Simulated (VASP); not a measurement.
Set up this calculation in VASP 6.6.1, as the native input.

```
Task                   : single point
Functional             : LDA
Potentials or basis    : VASP PAW LDA potentials, release 64 (Ti_sv)
Cutoff                 : 500 eV
k mesh                 : 10 × 10 × 10
Occupations            : fermi-dirac, width 0.1 eV
Spin                   : no spin polarisation
Dipole correction      : no
Further INCAR settings : ALGO = Normal; EDIFF = 1e-06; NBANDS = 12
```

The structure of Ti lies in POSCAR:

```
Ti
1.0
    2.5733723460     -0.0000000142     -0.0000000247
   -0.8577907686      2.4261987199     -0.0000000247
   -0.8577907686     -1.2130993243      2.1011497467
Ti
1
Direct
    0.0000000000      0.0000000000      0.0000000000
```

This isn't the form of Ti at room conditions, which is hcp.

One way to write it, as run:

INCAR

```
PREC     = Accurate       # precision mode
ENCUT    = 500            # plane-wave cutoff, eV
EDIFF    = 1E-6           # SCF threshold, eV
ISMEAR   = -1             # smearing method
SIGMA    = 0.1            # smearing width, eV
LREAL    = False          # projectors in reciprocal space
LASPH    = True           # aspherical terms in the spheres
NELM     = 120            # most SCF steps
ALGO     = Normal         # electronic algorithm
ISIF     = 2              # what is computed and relaxed
LWAVE    = False          # write WAVECAR
LCHARG   = False          # write CHGCAR
NBANDS   = 12             # bands
GGA_COMPAT= False
```

KPOINTS

```
Automatic mesh
0
Gamma
  10 10 10
```

Potentials or basis: VASP PAW LDA potentials, release 64 (Ti_sv).

Command:

```console
$ cat potpaw_LDA.64/Ti_sv/POTCAR > POTCAR
$ mpirun -np 1 vasp_std > vasp.out
```

It gave:

| Property | Result |
| --- | --- |
| Pressure | 29.5 GPa |
| Band gap on the k mesh | zero (bands 6 and 7 overlap by 1.71 eV) |

Caveat: the cell stands under pressure.

Run time: 6.5 s on 1 thread of AMD EPYC 7R43 64-Core Processor (Zen 3) (shared host), peak memory 0.08 GiB.
